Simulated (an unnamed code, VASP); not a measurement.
Ba2SO in VASP and in the unnamed code

Contents of INCAR:

```
PREC     = Accurate       # precision mode
ENCUT    = 520            # plane-wave cutoff, eV
EDIFF    = 1E-6           # SCF threshold, eV
ISMEAR   = 0              # smearing method
SIGMA    = 0.01           # smearing width, eV
LREAL    = F              # projectors in reciprocal space
LASPH    = T              # aspherical terms in the spheres
NELM     = 80             # most SCF steps
ALGO     = Normal         # electronic algorithm
ISIF     = 2              # what is computed and relaxed
LWAVE    = F              # write WAVECAR
LCHARG   = F              # write CHGCAR
GGA      = PE             # functional
NBANDS   = 24             # bands
```

Contents of KPOINTS:

```
Automatic mesh
0
Gamma
  6 6 6
```

Contents of POSCAR:

```
Ba2SO
1.0
    2.0659346024      1.1927678988      6.8440065281
   -2.0659346024      1.1927678988      6.8440065281
    0.0000000000     -2.3855357976      6.8440065281
O S Ba
1 1 2
Direct
    1.0000000000      0.0000000000      0.0000000000
    0.5000000000      0.5000000000      0.5000000000
    0.2604796311      0.2604796311      0.2604796311
    0.7395203689      0.7395203689      0.7395203689
```

Input for the unnamed code:

```yaml
crystal:
  lattice:
    - [2.0659346024, 1.1927678988, 6.8440065281]
    - [-2.0659346024, 1.1927678988, 6.8440065281]
    - [0.0, -2.3855357976, 6.8440065281]
  atoms:
    - { symbol: O, position: [1.0, 0.0, 0.0] }
    - { symbol: S, position: [0.5, 0.5, 0.5] }
    - { symbol: Ba, position: [0.2604796311, 0.2604796311, 0.2604796311] }
    - { symbol: Ba, position: [0.7395203689, 0.7395203689, 0.7395203689] }
kpoints:
  mp_grid: { grid: [6, 6, 6] }
hamiltonian:
  xc: pbe
scf:
  occupations: { method: fixed }
  n_extra_bands: 5
output:
  forces: true
  stress: true
  eigenvalues: true
```

Alike in both runs: task single point; functional PBE; k mesh 6 × 6 × 6; no spin polarisation.

|  | VASP | unnamed code |
| --- | --- | --- |
| version | VASP 6.6.1 | unnamed code |
| potentials or method | VASP PAW PBE potentials, release 64 (O, S, Ba_sv) | plane waves, PAW |
| plane-wave cutoff (eV) | 520 | 420 |
| occupations | gaussian, width 0.01 eV | fixed |
| valence electrons in the cell | 32 | 32 |

The unnamed code gave:

| Property | Result |
| --- | --- |
| gap on the k mesh at the Fermi level (eV) | 2.05 |
| pressure (GPa) | 3.7 |
| traceless stress, the component that is largest in VASP (GPa) | 0.13 |
| rms of the force components (eV/Å) | 0.061 |

**Question.** Estimate VASP's values.

**Answer.** gap on the k mesh at the Fermi level (eV): 1.91; pressure (GPa): 4.9; traceless stress, the component that is largest in VASP (GPa): 0.13; rms of the force components (eV/Å): 0.048.

Atom by atom the forces differ by 0.013 eV/Å (rms over components).

Neither program's run includes spin-orbit coupling.

How long it took:

|  | VASP | unnamed code |
| --- | --- | --- |
| wall time | not given | 2.4 s |
| run on | 1 core | 2 threads |
| processor | AMD EPYC 7R13 (Zen 3) | Arm Neoverse V1 |
| launch command | `mpirun -np 1 vasp_std > vasp.out` | `dft run input.yaml --threads 2 --pin off --max-ram 2764MiB --backend cpu --events-out ev --progress --plain --runs-dir out` |

Each time is that of a single run on a shared host, so it is rough. A run may also have computed things that aren't shown. The unnamed code was a development build. These times show the scale of the cost.
